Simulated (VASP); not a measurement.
Here is a VASP 6.6.1 calculation.

File INCAR:

```
ALGO     = Normal         # electronic algorithm
EDIFF    = 1E-6           # SCF threshold, eV
ENCUT    = 520            # plane-wave cutoff, eV
GGA      = PE             # functional
ISIF     = 2              # what is computed and relaxed
ISMEAR   = 0              # smearing method
ISPIN    = 2              # spin polarisation
LASPH    = True           # aspherical terms in the spheres
LCHARG   = True           # write CHGCAR
LELF     = True           # ELF
LMAXMIX  = 4              # l up to which the mixer works
LORBIT   = 11             # projections on sites
LREAL    = False          # projectors in reciprocal space
LVHAR    = True         
LWAVE    = False          # write WAVECAR
MAGMOM   = 2.7 2.7 0.11   # initial moments
NBANDS   = 22             # bands
NELM     = 150            # most SCF steps
PREC     = Accurate       # precision mode
SIGMA    = 0.1            # smearing width, eV
```

KPOINTS

```
k-points
0
Gamma
  12 12 12
```

Contents of POSCAR:

```
Fe2I
1.0
    4.0973295270      0.0000000000      0.0000000000
   -2.0486647635      3.5483914581      0.0000000000
    0.0000000000      0.0000000000      3.8010518761
Fe I
2 1
Direct
    0.3333333333      0.6666666667      0.5000000000
    0.6666666667      0.3333333333      0.5000000000
    0.0000000000      0.0000000000      0.0000000000
```

Potentials or basis: VASP PAW PBE potentials, release 64 (Fe, I).

The run is started by

```console
$ cat potpaw_PBE.64/Fe/POTCAR potpaw_PBE.64/I/POTCAR > POTCAR
$ mpirun -np 1 vasp_std > vasp.out
```

Problem. What does it give for the pressure?

Solution. -0.1 GPa.

Problem. Estimate the net moment.

Solution. 5.28 μB per cell.

The PBE single point behind this (3 atoms in its input) took 2.5 min (wall time) on one MPI rank of Intel Xeon 6975P-C (Granite Rapids). The host was shared with other jobs, which can slow a run.
